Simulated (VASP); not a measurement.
B23N24 (a cell with a defect), 47 atoms in the cell. The cell holds a defect, 47 atoms: a = 7.922 Å, b = 7.922 Å, c = 8.654 Å, α = 105.85°, β = 105.85°, γ = 113.78°. 

| Quantity | Value |
| --- | --- |
| Program | VASP 6.6.1 |
| Task | single point |
| Functional | PBE |
| Potentials or basis | VASP PAW PBE potentials, release 64 (B, N) |
| Cutoff | 520 eV |
| k mesh | 2 × 2 × 2 |
| Occupations | gaussian, width 0.05 eV |
| Spin | collinear spin |
| Dipole correction | no |
| Charge | -2 |
| Further INCAR settings | LREAL = Auto; ALGO = Normal; EDIFF = 1e-07; NBANDS = 128; NELECT = 191.0 |

Potentials or basis: VASP PAW PBE potentials, release 64 (B, N).

Run with:

```console
$ cat potpaw_PBE.64/B/POTCAR potpaw_PBE.64/N/POTCAR > POTCAR
$ mpirun -np 1 vasp_std > vasp.out
```

Hardware: 1 × NVIDIA H100 80GB with 1 thread of AMD EPYC 7R13 Processor (Zen 3), with other jobs on the host.

Question: Estimate the wall time of this run.

Answer: Run time: 7.4 min on 1 × NVIDIA H100 80GB with 1 thread of AMD EPYC 7R13 Processor (Zen 3) (shared host), peak memory 1.8 GiB. Counts: scf iterations 20, k points 8.
